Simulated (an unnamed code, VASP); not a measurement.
**HfO2 in VASP and in the unnamed code**

The input POSCAR:

```
HfO2
1.0
    4.8135329900      0.0000000000      0.0000000000
    0.0000000000      4.8135329900      0.0000000000
    0.0000000000      0.0000000000      3.2054154100
Hf O
2 4
Direct
    0.5000000000      0.5000000000      0.5000000000
    0.0000000000      0.0000000000      0.0000000000
    0.8050448800      0.1949551200      0.5000000000
    0.6949551200      0.6949551200      0.0000000000
    0.3050448800      0.3050448800      0.0000000000
    0.1949551200      0.8050448800      0.5000000000
```

The input INCAR.step1:

```
PREC = Accurate
ENCUT = 520
EDIFF = 1E-5
ISMEAR = 0
SIGMA = 0.01
LREAL = F
LASPH = T
NELM = 80
ALGO = Normal
ISIF = 2
LWAVE = T
NBANDS = 31
GGA = PE
KPAR = 4
```

Contents of INCAR.step2:

```
PREC = Accurate
ENCUT = 520
EDIFF = 1E-6
ISMEAR = 0
SIGMA = 0.01
LREAL = F
LASPH = T
NELM = 80
ALGO = Normal
ISIF = 2
LWAVE = F
LCHARG = T
GGA = PE
LHFCALC = T
HFSCREEN = 0.2079
PRECFOCK = Fast
LVHAR = T
NBANDS = 31
ISTART = 1
KPAR = 4
```

File KPOINTS:

```
Automatic mesh
0
Gamma
  4 4 6
```

Contents of input:

```
crystal:
  lattice:
    - [4.81353299, 0.0, 0.0]
    - [0.0, 4.81353299, 0.0]
    - [0.0, 0.0, 3.20541541]
  atoms:
    - { symbol: Hf, position: [0.5, 0.5, 0.5] }
    - { symbol: Hf, position: [0.0, 0.0, 0.0] }
    - { symbol: O, position: [0.80504488, 0.19495512, 0.5] }
    - { symbol: O, position: [0.69495512, 0.69495512, 0.0] }
    - { symbol: O, position: [0.30504488, 0.30504488, 0.0] }
    - { symbol: O, position: [0.19495512, 0.80504488, 0.5] }
kpoints:
  mp_grid: { grid: [4, 4, 6] }
  band_path:
    path:
      - [0.0, 0.0, 0.0]
      - [0.0, 0.5, 0.0]
      - [0.5, 0.5, 0.0]
      - [0.0, 0.0, 0.5]
      - [0.0, 0.5, 0.5]
      - [0.5, 0.5, 0.5]
    npoints: 1
hamiltonian:
  xc: hse06
scf:
  occupations: { method: fixed }
  n_extra_bands: 5
output:
  forces: true
  stress: true
  eigenvalues: true
  write_density: true
  write_potential: true
  elf: true
  volumetric_format: npy
```

Alike in both runs: functional HSE06; k mesh 4 × 4 × 6; no spin polarisation.

|  | VASP | unnamed code |
| --- | --- | --- |
| version | VASP 6.6.1 | unnamed code |
| potentials or method | VASP PAW PBE potentials, release 64 (Hf_pv, O) | unnamed-code PAW |
| plane-wave cutoff (eV) | 520 | 420 |
| occupations | gaussian, width 0.01 eV | fixed |
| valence electrons in the cell | 44 | 76 |
| task | single point | band structure |

|  | VASP | unnamed code | unnamed code less VASP |
| --- | --- | --- | --- |
| gap on the k mesh at the Fermi level (eV) | 5.58 | 5.69 | +0.110 |
| least direct gap on the mesh (eV) | 5.58 | 5.69 | +0.110 |
| pressure (GPa) | -0.2 | 3.9 | +4.10 |
| traceless stress, the component that is largest in VASP (GPa) | -0.25 | 0.65 | +0.901 |
| rms of the force components (eV/Å) | 0.036 | 0.010 | -0.0258 |

Atom by atom the forces differ by 0.026 eV/Å (rms over components). VASP's potentials hold 44 valence electrons a cell and the unnamed code's 76, so a difference there can come from the potentials and not from the codes.

Spin-orbit coupling is off throughout.

Time and hardware:

- unnamed code: 48 s of wall time on 1 NVIDIA H100 GPU, with 2 threads of an AMD EPYC 7R13 (Zen 3).

Each time is that of a single run on a shared host, so it is rough. A time includes anything else that the run computed. The unnamed code was a development build.
